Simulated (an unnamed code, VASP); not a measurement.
**Cu2O: VASP beside the unnamed code**

```
Cu O
1.0
     4.29824    0.00000    0.00000
     0.00000    4.16929    0.00000
     0.00000    0.00000    4.29824
Cu O
4 2
Direct
  0.25000 0.25000 0.25000
  0.25000 0.75000 0.75000
  0.75000 0.75000 0.25000
  0.75000 0.25000 0.75000
  0.00000 0.00000 0.00000
  0.50000 0.50000 0.50000
```

Change from the starting cell: strain -0.0300 x Voigt [0, 1, 0, 0, 0, 0], atoms carried along.

Alike in both runs: task single point; functional PBE; k mesh 8 × 8 × 8; occupations gaussian, width 0.05 eV; no spin polarisation.

|  | VASP | unnamed code |
| --- | --- | --- |
| version | VASP 6.6.1 | unnamed code |
| potentials or method | VASP PAW PBE potentials, release 64 (Cu, O) | scalar-relativistic, plane waves, PAW |
| plane-wave cutoff (eV) | 600 | 420 |
| valence electrons in the cell | 56 | 88 |

VASP gave:

```
gap on the k mesh at the Fermi level (eV)                     : 0.50
least direct gap on the mesh (eV)                             : 0.50
pressure (GPa)                                                : 4.5
traceless stress, the component that is largest in VASP (GPa) : 0.28
```

Problem. Which values does the unnamed code return?

Solution. gap on the k mesh at the Fermi level (eV): 0.49; least direct gap on the mesh (eV): 0.49; pressure (GPa): 3.6; traceless stress, the component that is largest in VASP (GPa): 0.31.

VASP's potentials hold 56 valence electrons a cell and the unnamed code's 88, so a difference there can come from the potentials and not from the codes.

How long it took:

- unnamed code: 43 s of wall time on 1 thread of an Intel Xeon at 2.5 GHz (Skylake/Cascade Lake), started by `dft run input.yaml --threads 1 --pin off --max-ram 2560MiB --backend cpu --events-out ev --progress --plain --runs-dir out`.

Each time is that of a single run on a host shared with other jobs, which can slow it. A run may also have computed things that aren't shown. The unnamed code was a development build.
